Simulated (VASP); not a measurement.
# S (R-3m) in VASP: a series of runs

S is run at these levels: PBEsol; tasks: relaxation of cell and atoms, single point.

Everything below comes from runs of VASP 6.6.1. Logs are shortened: lines on timing, memory, paths and dates and some standing lists are left out, and cuts for length are marked.

### Step 1. The cell of the first run

It takes space group R-3m (No. 166, trigonal). Conventional cell: a = 3.277 Å, b = 3.277 Å, c = 2.584 Å, α = 90.00°, β = 90.00°, γ = 120.00°. S (site symmetry -3m) has 14 S at 2.08 to 2.58 Å within 2.8 Å.

### Step 2. Relaxation of cell and atoms, PBEsol, target pressure 45 GPa, at which the enthalpy is minimised

INCAR

```
  PREC = Accurate
  ENCUT = 500
  EDIFF = 1E-7
  ISMEAR = -1
  SIGMA = 0.02
  LREAL = F
  LASPH = T
  NELM = 120
  ALGO = Normal
  ISIF = 3
  LWAVE = F
  LCHARG = F
  GGA = PS
  IBRION = 2
  NSW = 50
  EDIFFG = -0.02
  PSTRESS = 450.0
  GGA_COMPAT = F
  NELMIN = 4
```

KPOINTS

```
regular mesh
0
Gamma
  13 13 13
```

POSCAR

```
S
1.0
    1.6385000000      0.9459884200      0.8613333300
   -1.6385000000      0.9459884200      0.8613333300
    0.0000000000     -1.8919768300      0.8613333300
S
1
Direct
    0.0000000000      0.0000000000      0.0000000000
```

Potentials or basis: VASP PAW PBE potentials, release 64 (S).

On the command line:

```sh
cat potpaw_PBE.64/S/POTCAR > POTCAR
mpirun -np 1 vasp_std > vasp.out
```

OUTCAR:

```text
PREC = Accurate
   ENCUT = 500
   EDIFF = 1E-7
   ISMEAR = -1
   LREAL = F
   LASPH = T
   NELM = 120
   ISIF = 3
   GGA = PS
   IBRION = 2
   NSW = 50
   EDIFFG = -0.02
   PSTRESS = 450.0
   NELMIN = 4

 ion  position               nearest neighbor table
   1  0.000  0.000  0.000-

  LATTYP: Found a trigonal (rhomboedric) cell.
 ALAT       =     2.0788149139
 COS(alpha) =    -0.2424852430

  Lattice vectors:

 A1 = (   1.6385000000,   0.9459884200,   0.8613333300)
 A2 = (  -1.6385000000,   0.9459884200,   0.8613333300)
 A3 = (   0.0000000000,  -1.8919768300,   0.8613333300)

Analysis of symmetry for initial positions (statically):
=====================================================================
 Subroutine PRICEL returns:
 Original cell was already a primitive cell.

 Routine SETGRP: Setting up the symmetry group for a
 trigonal (rhombohedral) supercell.

 Subroutine GETGRP returns: Found 12 space group operations
 (whereof 12 operations were pure point group operations)
 out of a pool of 12 trial point group operations.

The static configuration has the point symmetry D_3d.

Analysis of symmetry for dynamics (positions and initial velocities):
=====================================================================
 Subroutine PRICEL returns:
 Original cell was already a primitive cell.

 Routine SETGRP: Setting up the symmetry group for a
 trigonal (rhombohedral) supercell.

 Subroutine GETGRP returns: Found 12 space group operations
 (whereof 12 operations were pure point group operations)
 out of a pool of 12 trial point group operations.

The dynamic configuration has the point symmetry D_3d.

 Subroutine INISYM returns: Found 12 space group operations
 (whereof 12 operations are pure point group operations),
 and found     1 'primitive' translations

----------------------------------------------------------------------------------------

                                     Primitive cell

  volume of cell :       8.0104

  direct lattice vectors                    reciprocal lattice vectors
     1.638500000  0.945988420  0.861333330     0.305157156  0.176182566  0.386996905
    -1.638500000  0.945988420  0.861333330    -0.305157156  0.176182566  0.386996905
     0.000000000 -1.891976830  0.861333330     0.000000000 -0.352365132  0.386996907

  length of vectors
     2.078814914  2.078814914  2.078814910     0.523381114  0.523381114  0.523381116

  position of ions in fractional coordinates (direct lattice)
     0.000000000  0.000000000  0.000000000

  ion indices of the primitive-cell ions
   primitive index   ion index
                 1           1

----------------------------------------------------------------------------------------

 KPOINTS: regular mesh

Automatic generation of k-mesh.
 Grid dimensions read from file:
 generate k-points for:   13   13   13

 Generating k-lattice:

  Cartesian coordinates                     Fractional coordinates (reciprocal lattice)
     0.023473627  0.013552505  0.029768993     0.076923077  0.000000000  0.000000000
    -0.023473627  0.013552505  0.029768993     0.000000000  0.076923077  0.000000000
     0.000000000 -0.027105010  0.029768993     0.000000000  0.000000000  0.076923077

  Length of vectors
     0.040260086  0.040260086  0.040260086

  Shift w.r.t. Gamma in fractional coordinates (k-lattice)
     0.000000000  0.000000000  0.000000000

 Subroutine IBZKPT returns following result:
 ===========================================

 Found    231 irreducible k-points:

 Following reciprocal coordinates:
            Coordinates               Weight
  0.000000  0.000000  0.000000      1.000000
  0.076923 -0.000000  0.000000      6.000000
  0.153846 -0.000000  0.000000      6.000000
  0.230769 -0.000000  0.000000      6.000000
  0.307692 -0.000000  0.000000      6.000000
  0.384615 -0.000000  0.000000      6.000000
[... 16 lines left out ...]
  0.384615  0.153846  0.000000     12.000000
  0.461538  0.153846  0.000000     12.000000
 [... further k-points ...]
   k-points           NKPTS =    231   k-points in BZ     NKDIM =    231   number of bands    NBANDS=      7
   number of dos      NEDOS =    301   number of ions     NIONS =      1
   total plane-waves  NPLWV =   4096
   dimension x,y,z NGX =    16 NGY =   16 NGZ =   16
   dimension x,y,z NGXF=    32 NGYF=   32 NGZF=   32
   ions per type =               1
   NGX,Y,Z   is equivalent  to a cutoff of  12.80, 12.80, 12.80 a.u.
   NGXF,Y,Z  is equivalent  to a cutoff of  25.59, 25.59, 25.59 a.u.
 SYSTEM =  unknown system
   PREC   = accura    normal or accurate (medium, high low for compatibility)
   ISTART =      0    job   : 0-new  1-cont  2-samecut
   ICHARG =      2    charge: 1-file 2-atom 10-const
   ISPIN  =      1    spin polarized calculation?
   LNONCOLLINEAR =      F non collinear calculations
   LSORBIT =      F    spin-orbit coupling
   LASPH  =      T    aspherical Exc in radial PAW
   ENCUT  =  500.0 eV  36.75 Ry    6.06 a.u.   3.79  3.79  3.79*2*pi/ulx,y,z
   NELM   =    120;   NELMIN=  4; NELMDL= -5     # of ELM steps
   EDIFF  = 0.1E-06   stopping-criterion for ELM
   LREAL  =      F    real-space projection
   EDIFFG = -.2E-01   stopping-criterion for IOM
   NSW    =     50    number of steps for IOM
   IBRION =      2    ionic relax: 0-MD 1-quasi-New 2-CG
   NFREE  =      1    steps in history (QN), initial steepest desc. (CG)
   ISIF   =      3    stress and relaxation
   ISYM   =      2    0-nonsym 1-usesym 2-fastsym
   POTIM  = 0.5000    time-step for ionic-motion
   TEBEG  =    0.0;   TEEND  =   0.0 temperature during run
   PSTRESS=  450.0 pullay stress
   NELECT =       6.0000    total number of electrons
   NUPDOWN=      -1.0000    fix difference up-down
   EMIN   =  10.00;   EMAX   =-10.00  energy-range for DOS
   EFERMI =   0.00;   METHOD = LEGACY
   ISMEAR =    -1;   SIGMA  =   0.02  broadening in eV -4-tet -1-fermi 0-gaus
   EFERMI_NEDOS =   21; number of points for ismear=-14 and -15
   IALGO  =     38    algorithm
   IMIX   =      4    mixing-type and parameters
     AMIX     =   0.40;   BMIX     =  1.00
     AMIX_MAG =   1.60;   BMIX_MAG =  1.00
  volume/ion in A,a.u.               =       8.01        54.06
  Fermi-wavevector in a.u.,A,eV,Ry     =   1.486758  2.809565 30.074995  2.210450
  Thomas-Fermi vector in A             =   2.600004
   LORBIT       =      0    0 simple, 1 ext, 2 COOP (PROOUT), +10 PAW based schemes
   GGA     = PS    functional components
   LHFCALC =     F    Hartree Fock is set to
   AEXX    =    0.0000 exact exchange contribution
   IVDW    =     0    specifies the selected vdW correction
   LEPSILON=     F    determine dielectric tensor
   LRPA    =     F    only Hartree local field effects (RPA)
 conjugate gradient relaxation of ions
 non-spin polarized calculation
  energy-cutoff  :      500.00
  volume of cell :        8.01
 maximum number of plane-waves:       211
   NGX =  7   NGY =  7   NGZ =  7

--------------------------------------- Ionic step        1  -------------------------------------------

 number of electron       5.9999998 magnetization

 Free energy of the ion-electron system (eV)
  ---------------------------------------------------
  ext. energy  EPLUGINS =         0.00000000
  ---------------------------------------------------
  free energy    TOTEN  =        -0.96732812 eV

  energy without entropy =       -0.96711078  energy(sigma->0) =       -0.96721945

------------------------ aborting loop because EDIFF is reached ----------------------------------------

  FORCE on cell =-STRESS in cart. coord.  units (eV):
  Direction    XX          YY          ZZ          XY          YZ          ZX
  --------------------------------------------------------------------------------------
  -------------------------------------------------------------------------------------
  Total       10.4707935     10.4707935      9.8567433      0.0000000      0.0000000      0.0000000
  in kB     2094.2831937   2094.2831963   1971.4658533      0.0000000      0.0000076      0.0000000
  external PRESSURE =    1603.3440811 kB  Pullay stress =     450.0000000 kB
[... 22 lines left out ...]
  enthalpy is  TOTEN    =         1.2825381168 eV   P V=        2.2498662401

--------------------------------------- Ionic step        2  -------------------------------------------

 number of electron       6.0000010 magnetization

 E-fermi :   3.5490     XC(G=0):  -9.8933

 val. band max:        3.5357547179   @ k =  -0.1538   0.3077   0.1538
 cond. band min:       3.5562666062   @ k =  -0.2308   0.3077   0.2308
 fundamental gap:      0.0205118883
 Fermi energy:         3.5490321547

 k-point     1 :       0.0000    0.0000    0.0000
  band No.  band energies     occupation
      1     -10.7390      2.00000
      2       4.6521      0.00000
      3       5.7791      0.00000
      4       5.7791      0.00000
      5      13.2174      0.00000
      6      13.9655      0.00000
      7      13.9655      0.00000
[... 295 lines left out ...]
  FREE ENERGIE OF THE ION-ELECTRON SYSTEM (eV)
  ---------------------------------------------------
  free  energy   TOTEN  =        -3.5382319199 eV

  energy  without entropy=       -3.5376571306  energy(sigma->0) =       -3.53794453

  enthalpy is  TOTEN    =        -0.0882275750 eV   P V=        3.4500043449

[... ionic steps 4 to 8 ...]

--------------------------------------- Ionic step        9  -------------------------------------------

 number of electron       5.9999996 magnetization

------------------------ aborting loop because EDIFF is reached ----------------------------------------

  FORCE on cell =-STRESS in cart. coord.  units (eV):
  Direction    XX          YY          ZZ          XY          YZ          ZX
  --------------------------------------------------------------------------------------
  -------------------------------------------------------------------------------------
  Total        3.3437501      3.3437501      3.3441058      0.0000000      0.0000000      0.0000000
  in kB      457.6443136    457.6443146    457.6929958      0.0000000      0.0000032      0.0000000
  external PRESSURE =       7.6605413 kB  Pullay stress =     450.0000000 kB
[... 59 lines left out ...]
  enthalpy is  TOTEN    =        -0.1704846915 eV   P V=        3.3130281093

--------------------------------------- Ionic step       11  -------------------------------------------

 number of electron       5.9999996 magnetization

 Free energy of the ion-electron system (eV)
  ---------------------------------------------------
  ext. energy  EPLUGINS =         0.00000000
  ---------------------------------------------------
  free energy    TOTEN  =        -3.46818813 eV

  energy without entropy =       -3.46784921  energy(sigma->0) =       -3.46801867

 E-fermi :  12.9825     XC(G=0): -12.6403

 val. band max:       12.9814692366   @ k =  -0.4615   0.1538  -0.0000
 cond. band min:      13.0073733904   @ k =   0.4615   0.3077   0.1538
 fundamental gap:      0.0259041538
 Fermi energy:        12.9825148349

 k-point     1 :       0.0000    0.0000    0.0000
  band No.  band energies     occupation
      1      -8.1642      2.00000
      2      15.0557      0.00000
      3      17.3829      0.00000
      4      17.3829      0.00000
      5      20.8851      0.00000
      6      20.8851      0.00000
      7      26.8786      0.00000
[... 258 lines left out ...]
  FREE ENERGIE OF THE ION-ELECTRON SYSTEM (eV)
  ---------------------------------------------------
  free  energy   TOTEN  =        -3.4681881283 eV

  energy  without entropy=       -3.4678492139  energy(sigma->0) =       -3.46801867

  enthalpy is  TOTEN    =        -0.1706951700 eV   P V=        3.2974929583

 reached required accuracy - stopping structural energy minimisation
```

It took 41 s on 1 thread of Intel Xeon 8481C, shared host; peak memory 0.12 GiB.

What came out:

```yaml
Free_energy: -3.4682 eV
Relaxed_volume: 11.74 Å³/atom
Relaxed_cell: a = 2.333 Å, b = 2.333 Å, c = 2.333 Å, α = 101.89°, β = 101.89°, γ = 101.89°
Space_group_after_relaxing_to_0.1_Å: R-3m (No. 166)
Energy_change_on_relaxing_the_run_minimises_the_enthalpy: -2500.9 meV/atom
Ionic_steps: 11
Pressure_after_relaxing: 45.0 GPa
Band_gap_on_the_k_mesh: zero (bands 3 and 4 overlap by 9.16 eV)
```

Step by step:
| step | energy change (eV) | largest force (eV/Å) | pressure (GPa) | volume (Å³) |
| --- | --- | --- | --- | --- |
| 1 | 0.0000 | 0.0000 | 205.33 | 8.01 |
| 2 | -2.2992 | 0.0000 | -17.81 | 21.36 |
| 3 | -2.5709 | 0.0000 | 30.69 | 12.28 |
| 4 | -2.4381 | 0.0000 | 42.20 | 11.69 |
| 5 | -2.3985 | 0.0000 | 45.46 | 11.54 |
| 6 | -2.4758 | 0.0000 | 45.03 | 11.67 |
| 7 | -2.4947 | 0.0000 | 46.02 | 11.72 |
| 8 | -2.4919 | 0.0000 | 45.81 | 11.71 |
| 9 | -2.4912 | 0.0000 | 45.77 | 11.71 |
| 10 | -2.5162 | 0.0000 | 43.78 | 11.80 |
| 11 | -2.5009 | 0.0000 | 45.00 | 11.74 |

Final structure:
```
S
1.0
     1.81150    1.04587    1.03279
    -1.81150    1.04587    1.03279
     0.00000   -2.09174    1.03279
S
1
Direct
  0.00000 0.00000 0.00000
```

Levels at points of the mesh, in eV from the Fermi level:
| k point | band 1 | band 2 | band 3 | band 4 | band 5 | band 6 | band 7 |
| --- | --- | --- | --- | --- | --- | --- | --- |
| (0.00, 0.00, 0.00) | -21.15 | 2.07 | 4.40 | 4.40 | 7.90 | 7.90 | 13.90 |

Caveat: the cell is relaxed towards a set pressure, so the run minimises the enthalpy, not the energy; the volume moved by over 15 % at a fixed basis, so the end points are rough; the PAW data sets were made with another functional, which shifts forces and pressure a little. Zero-point motion and thermal expansion aren't in these numbers.

### Step 3. Relaxation of cell and atoms, PBEsol

INCAR

```
SYSTEM = S
PREC = Accurate
ENCUT = 500
EDIFF = 1E-7
ISMEAR = -1
SIGMA = 0.02
LREAL = .FALSE.
LASPH = .TRUE.
NELM = 120
ALGO = Normal
ISIF = 3
LWAVE = .FALSE.
LCHARG = .FALSE.
GGA = PS
IBRION = 2
NSW = 50
EDIFFG = -0.02
GGA_COMPAT = .FALSE.
NELMIN = 4
```

KPOINTS

```
regular mesh
0
G
  13 13 13
  0 0 0
```

POSCAR is that of step 2.

Potentials or basis: VASP PAW PBE potentials, release 64 (S).

On the command line:

```sh
cat potpaw_PBE.64/S/POTCAR > POTCAR
mpirun -np 1 vasp_std > vasp.out
```

Run time: 64 s. Hardware: 1 thread of Intel Xeon 8481C, shared host; peak memory 0.12 GiB.

The run converged. Its results:

```
Free energy                           : -3.9211 eV
Relaxed volume                        : 16.04 Å³/atom
Relaxed cell                          : a = 2.533 Å, b = 2.533 Å, c = 2.533 Å, α = 95.29°, β = 95.29°, γ = 95.29°
Space group after relaxing (to 0.1 Å) : R-3m (No. 166)
Energy gained by relaxing             : 2953.7 meV/atom
Ionic steps                           : 16
Pressure after relaxing               : 0.0 GPa
Band gap on the k mesh                : zero (bands 3 and 4 overlap by 5.86 eV)
```

Stress tensor (GPa, compression positive):
```
 0.05  0.00  0.00
 0.00  0.05  0.00
 0.00  0.00 -0.03
```

The path:
```
step  energy change (eV)  largest force (eV/Å)  pressure (GPa)  volume (Å³)
   1              0.0000                0.0000          205.33         8.01
   2             -1.6715                0.0000          -18.75        26.78
   3             -2.7849                0.0000           -2.81        15.43
   4             -2.7886                0.0000           -1.23        15.18
   5             -2.7896                0.0000            0.37        14.94
   6             -2.8950                0.0000            0.55        15.16
   7             -2.9403                0.0000            3.13        15.32
   8             -2.9433                0.0000            3.55        15.34
   9             -2.9439                0.0000            4.58        15.35
  10             -2.9302                0.0000            6.33        15.31
  11             -2.9423                0.0000            5.25        15.35
  12             -2.9362                0.0000           -5.24        17.02
  13             -2.9530                0.0000            0.08        16.07
  14             -2.9530                0.0000            0.18        16.06
  15             -2.9533                0.0000            0.12        16.05
  16             -2.9537                0.0000            0.02        16.04
```

Final structure:
```yaml
crystal:
  lattice:
    - [1.87204, 1.08082, 1.32090]
    - [-1.87204, 1.08082, 1.32090]
    - [0.00000, -2.16164, 1.32090]
  atoms:
    - { symbol: S, position: [0.00000, 0.00000, 0.00000] }
```

Levels at points of the mesh, in eV from the Fermi level:
| k point | band 1 | band 2 | band 3 | band 4 | band 5 | band 6 |
| --- | --- | --- | --- | --- | --- | --- |
| (0.00, 0.00, 0.00) | -17.71 | 1.11 | 1.96 | 1.96 | 7.34 | 7.34 |

Caveat: the volume moved by over 15 % at a fixed basis, so the end points are rough; the PAW data sets were made with another functional, which shifts forces and pressure a little.

### Step 4. Single point, PBEsol

This run uses another cell than the first one, of 12.57 Å³/atom.

INCAR

```
PREC     = Accurate       # precision mode
ENCUT    = 500            # plane-wave cutoff, eV
EDIFF    = 1E-6           # SCF threshold, eV
ISMEAR   = -1             # smearing method
SIGMA    = 0.02           # smearing width, eV
LREAL    = F              # projectors in reciprocal space
LASPH    = T              # aspherical terms in the spheres
NELM     = 120            # most SCF steps
ALGO     = Normal         # electronic algorithm
ISIF     = 2              # what is computed and relaxed
LWAVE    = F              # write WAVECAR
LCHARG   = F              # write CHGCAR
GGA      = PS             # functional
NBANDS   = 9              # bands
GGA_COMPAT= F
```

KPOINTS

```
Automatic mesh
0
Gamma
  13 13 13
```

POSCAR

```
S
1.0
    1.8363795545      1.0602342322      1.0759857356
   -1.8363795545      1.0602342322      1.0759857356
    0.0000000000     -2.1204684581      1.0759857418
S
1
Direct
    0.0000000000      0.0000000000      0.0000000000
```

On the command line:

```sh
cat potpaw_PBE.64/S/POTCAR > POTCAR
mpirun -np 1 vasp_std > vasp.out
```

Wall time 13 s (1 thread of Intel Xeon 8481C, shared host); peak memory 0.13 GiB.

It converged, with:

```yaml
Free_energy: -3.6638 eV
Pressure: 30.1 GPa
Band_gap_on_the_k_mesh: zero (bands 3 and 4 overlap by 8.19 eV)
```

Stress tensor (GPa, compression positive):
```
30.21  0.00  0.00
 0.00 30.21  0.00
 0.00  0.00 29.95
```

Levels at points of the mesh, in eV from the Fermi level:
| k point | band 1 | band 2 | band 3 | band 4 | band 5 | band 6 | band 7 | band 8 |
| --- | --- | --- | --- | --- | --- | --- | --- | --- |
| (0.00, 0.00, 0.00) | -20.39 | 1.64 | 3.73 | 3.73 | 7.71 | 7.71 | 13.17 | 20.87 |

Caveat: the cell stands under pressure; the PAW data sets were made with another functional, which shifts forces and pressure a little.

### Step 5. Overview

| task | cell | gap on the mesh (eV) | pressure (GPa) |
| --- | --- | --- | --- |
| relaxation of cell and atoms | relaxed to 45 GPa from a = 2.079 Å, angles 104.0°, 1 atom | none | 45.0 |
| relaxation of cell and atoms | relaxed from a = 2.079 Å, angles 104.0°, 1 atom | none | 0.0 |
| single point | a = 2.378 Å, angles 101.1°, 1 atom | none | 30.1 |

Alike in all rows: level PBEsol; potentials or basis VASP PAW PBE potentials, release 64 (S); no spin polarisation; k mesh 13 × 13 × 13; cutoff (eV) 500; smearing fermi-dirac 0.02 eV.

Caveats: the PAW data sets were made with another functional, which shifts forces and pressure a little; the volume moved by over 15 % at a fixed basis, so the end points are rough (at least some runs); the cell is relaxed towards a set pressure, so the run minimises the enthalpy, not the energy (at least some runs); the cell stands under pressure (at least some runs).

Total energies depend on the potentials used, so only differences within one code and one set of settings carry meaning.

The gap in the log of VASP goes by the Fermi energy; the results here count the filled bands.